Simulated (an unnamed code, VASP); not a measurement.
YCu2S2: VASP beside the unnamed code

The input INCAR:

```
PREC     = Accurate       # precision mode
ENCUT    = 600            # plane-wave cutoff, eV
EDIFF    = 1E-6           # SCF threshold, eV
ISMEAR   = 0              # smearing method
SIGMA    = 0.1            # smearing width, eV
LREAL    = False          # projectors in reciprocal space
LASPH    = True           # aspherical terms in the spheres
NELM     = 200            # most SCF steps
ALGO     = Normal         # electronic algorithm
ISIF     = 2              # what is computed and relaxed
LWAVE    = False          # write WAVECAR
LCHARG   = False          # write CHGCAR
ISPIN    = 2              # spin polarisation
MAGMOM   = 0 1 1 0 0      # initial moments
LORBIT   = 11             # projections on sites
LMAXMIX  = 4              # l up to which the mixer works
GGA      = PE             # functional
NBANDS   = 34             # bands
GGA_COMPAT= False
```

Contents of KPOINTS:

```
Automatic mesh
0
Gamma
  6 6 2
```

POSCAR

```
YCu2S2
1.0
    3.9274043162      0.0000000000      0.0000000000
   -1.9637021581      3.4012319087      0.0000000000
    0.0000000000      0.0000000000      6.4141120000
Y Cu S
1 2 2
Direct
    0.0000000000      0.0000000000      0.0000000000
    0.6666666700      0.3333333300      0.6583610000
    0.3333333300      0.6666666700      0.3416390000
    0.6666666700      0.3333333300      0.2673940000
    0.3333333300      0.6666666700      0.7326060000
```

Input for the unnamed code:

```yaml
crystal:
  lattice:
    - [3.9274043162, 0.0, 0.0]
    - [-1.9637021581, 3.4012319087, 0.0]
    - [0.0, 0.0, 6.414112]
  atoms:
    - { symbol: "Y", position: [0.0, 0.0, 0.0] }
    - { symbol: Cu, position: [0.66666667, 0.33333333, 0.658361], spin: 1.0 }
    - { symbol: Cu, position: [0.33333333, 0.66666667, 0.341639], spin: 1.0 }
    - { symbol: S, position: [0.66666667, 0.33333333, 0.267394] }
    - { symbol: S, position: [0.33333333, 0.66666667, 0.732606] }
basis:
  ecutwfc: 420
kpoints:
  mp_grid: { grid: [6, 6, 2] }
hamiltonian:
  xc: pbe
scf:
  occupations: { method: gaussian, width: 0.1 }
  lower_state_search: "off"
output:
  forces: true
  stress: true
  eigenvalues: true
  populations: true
magnetization:
  spin_polarized: true
```

Alike in both runs: task single point; functional PBE; k mesh 6 × 6 × 2; occupations gaussian, width 0.1 eV; collinear spin.

|  | VASP | unnamed code |
| --- | --- | --- |
| version | VASP 6.6.1 | unnamed code |
| potentials or method | VASP PAW PBE potentials, release 64 (Y_sv, Cu, S) | scalar-relativistic, plane waves, PAW |
| plane-wave cutoff (eV) | 600 | 420 |
| valence electrons in the cell | 45 | 61 |

|  | VASP | unnamed code | unnamed code less VASP |
| --- | --- | --- | --- |
| gap on the k mesh at the Fermi level (eV) | none | none | - |
| pressure (GPa) | 0.3 | 0.2 | -0.11 |
| traceless stress, the component that is largest in VASP (GPa) | 0.37 | 0.42 | +0.050 |
| rms of the force components (eV/Å) | 0.035 | 0.037 | +0.0023 |
| net moment per atom (μB) | 0.00 | 0.00 | 0.000 |

Atom by atom the forces differ by 0.008 eV/Å (rms over components). A gap of «none» marks a metal or a gap that the smearing closes. VASP's potentials hold 45 valence electrons a cell and the unnamed code's 61, so a difference there can come from the potentials and not from the codes. The unnamed code's warnings: seeded moment not kept.

The k mesh is coarse, so the values compare programs but aren't converged.

Time and hardware:

|  | VASP | unnamed code |
| --- | --- | --- |
| wall time | not given | 21 s |
| run on | 1 core | 1 thread |
| processor | Intel Xeon 8259CL | not recorded |
| launch command | `mpirun -np 1 vasp_std > vasp.out` | `dft run input.yaml --threads 1 --pin off --max-ram 1331MiB --backend cpu --events-out ev --progress --plain --runs-dir out` |

Each time is that of a single run on a shared host, so it is rough. A time includes anything else that the run computed. The unnamed code was a development build. These times show the scale of the cost.
